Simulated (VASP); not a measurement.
# BaHfZr2O6 (a cell with a defect): single point with PBEsol

System: BaHfZr2O6 (a cell with a defect).

```
CELL_PARAMETERS angstrom
8.36196 0.00000 0.00000
0.00000 4.18098 0.00000
0.00000 0.00000 4.18098
ATOMIC_POSITIONS crystal
Ba 0.99721 0.99481 0.00057
Hf 0.50410 0.00381 0.97701
Zr 0.25369 0.50274 0.51684
Zr 0.73893 0.49936 0.49919
O 0.25229 0.48561 0.98996
O 0.75228 0.48641 0.96513
O 0.99979 0.49221 0.49438
O 0.50902 0.48193 0.49633
O 0.24868 0.99634 0.51343
O 0.74218 0.00037 0.50642
```

```
Program             : VASP 6.6.1
Task                : single point
Functional          : PBEsol
Potentials or basis : VASP PAW PBE potentials, release 64 (Ba_sv, Hf_pv, Zr_sv, O)
Cutoff              : 520 eV
k mesh              : 2 × 2 × 2, shifted
Occupations         : gaussian, width 0.01 eV
Spin                : no spin polarisation
```

* Largest force: 5.607 eV/Å

Forces in eV/Å, atoms in the order of the input:
```
Ba   0.120  0.092  0.043
Hf   0.166  0.838 -0.896
Zr  -2.724 -0.502 -1.685
Zr   5.314  0.063 -1.788
O    2.286  0.074  1.582
O   -2.324  0.072  2.703
O    0.319  0.083 -0.075
O   -3.222 -0.347  0.053
O    2.375  0.058  0.186
O   -2.310 -0.431 -0.121
```

Levels at points of the mesh, in eV from the Fermi level:
| k point | band 35 | band 36 | band 37 | band 38 | band 39 | band 40 | band 41 | band 42 | band 43 | band 44 |
| --- | --- | --- | --- | --- | --- | --- | --- | --- | --- | --- |
| (0.25, 0.25, 0.25) | -1.51 | -1.29 | -0.93 | -0.60 | -0.08 | 0.99 | 1.40 | 1.70 | 1.83 | 1.86 |

It took 73 s on 1 thread of Intel Xeon 8481C, with other jobs on the host, peak memory 0.25 GiB.

Caveat: the k points lie up to 0.75 Å⁻¹ apart; the cell carries a net charge on a neutralising background, which shifts energy and pressure; the cell is charged against a uniform background, so pressure and absolute levels hang on convention; the PAW data sets were made with another functional, which shifts forces and pressure a little; spin-orbit coupling is left out, which moves the levels of the heavy elements.
